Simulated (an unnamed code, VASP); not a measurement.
## One calculation of Ca3GeBiH4, two programs

INCAR

```
ALGO = Normal ; EDIFF = 1E-6
EDIFFG = -0.04 ; ENCUT = 600
GGA = PE ; IBRION = 2
ISIF = 3 ; ISMEAR = 0
LASPH = True ; LCHARG = False
LREAL = False ; LWAVE = False
NELM = 60 ; NSW = 90
PREC = Accurate ; SIGMA = 0.1
```

Contents of KPOINTS:

```
k-points
0
Gamma
  3 3 4
```

File POSCAR:

```
Ca3GeBiH4
1.0
    6.2465750500      0.0000000000      0.0000000000
   -3.1232875200      5.4096926800      0.0000000000
    0.0000000000      0.0000000000      4.5688889300
Ca Ge Bi H
3 1 1 4
Direct
    0.5000000000      0.0000000000      0.5000000000
    0.0000000000      0.5000000000      0.5000000000
    0.5000000000      0.5000000000      0.5000000000
    0.0000000000      0.0000000000      0.0000000000
    0.0000000000      0.0000000000      0.5000000000
    0.3333333300      0.6666666700      0.5000000000
    0.6666666700      0.3333333300      0.5000000000
    0.3333333300      0.6666666700      0.0000000000
    0.6666666700      0.3333333300      0.0000000000
```

Input for the unnamed code:

```yaml
crystal:
  lattice:
    - [6.24657505, 0.0, 0.0]
    - [-3.12328752, 5.40969268, 0.0]
    - [0.0, 0.0, 4.56888893]
  atoms:
    - { symbol: Ca, position: [0.5, 0.0, 0.5] }
    - { symbol: Ca, position: [0.0, 0.5, 0.5] }
    - { symbol: Ca, position: [0.5, 0.5, 0.5] }
    - { symbol: Ge, position: [0.0, 0.0, 0.0] }
    - { symbol: Bi, position: [0.0, 0.0, 0.5] }
    - { symbol: H, position: [0.33333333, 0.66666667, 0.5] }
    - { symbol: H, position: [0.66666667, 0.33333333, 0.5] }
    - { symbol: H, position: [0.33333333, 0.66666667, 0.0] }
    - { symbol: H, position: [0.66666667, 0.33333333, 0.0] }
basis:
  ecutwfc: 420
kpoints:
  mp_grid: { grid: [3, 3, 4] }
hamiltonian:
  xc: pbe
scf:
  occupations: { method: gaussian, width: 0.1 }
  lower_state_search: "off"
output:
  forces: true
  stress: true
  eigenvalues: true
relax:
  adjacent_minimum: "off"
  f_tol: 0.04
  max_steps: 70
  cell: { stress_tol: 0.4 }
```

Alike in both runs: task relaxation of cell and atoms; functional PBE; k mesh 3 × 3 × 4; occupations gaussian, width 0.1 eV; no spin polarisation.

```csv
,VASP,unnamed code
version,VASP 6.6.1,unnamed code
potentials or method,"VASP PAW PBE potentials, release 64 (Ca_sv, Ge_d, Bi_d, H), cutoff 600 eV","scalar-relativistic, plane waves, PAW"
valence electrons in the cell,63,63
```

VASP gave:

- gap on the k mesh at the Fermi level, each at its own relaxed structure (eV): none
- relaxed volume (Å³/atom): 25.56
- relaxed length of the cell vector where the two differ most in proportion (Å): 7.090

Problem. What did the unnamed code give for the same quantities?

Solution. gap on the k mesh at the Fermi level, each at its own relaxed structure (eV): none; relaxed volume (Å³/atom): 25.35; relaxed length of the cell vector where the two differ most in proportion (Å): 7.069.

A gap of «none» marks a metal or a gap that the smearing closes.

The k mesh is coarse, so the values compare programs but aren't converged. Neither program's run includes spin-orbit coupling. Noted on VASP's run: the volume moved by over 15 %.

Cost of the runs:

- unnamed code: 43 s of wall time on 1 thread of an Arm Neoverse V1, started by `dft run input.yaml --threads 1 --pin off --max-ram 2560MiB --backend cpu --events-out ev --progress --plain --runs-dir out`.

Each run was timed once on a host shared with other jobs, which can slow it. The unnamed code's time covers its whole relaxation, of 8 steps. The unnamed code was a development build.
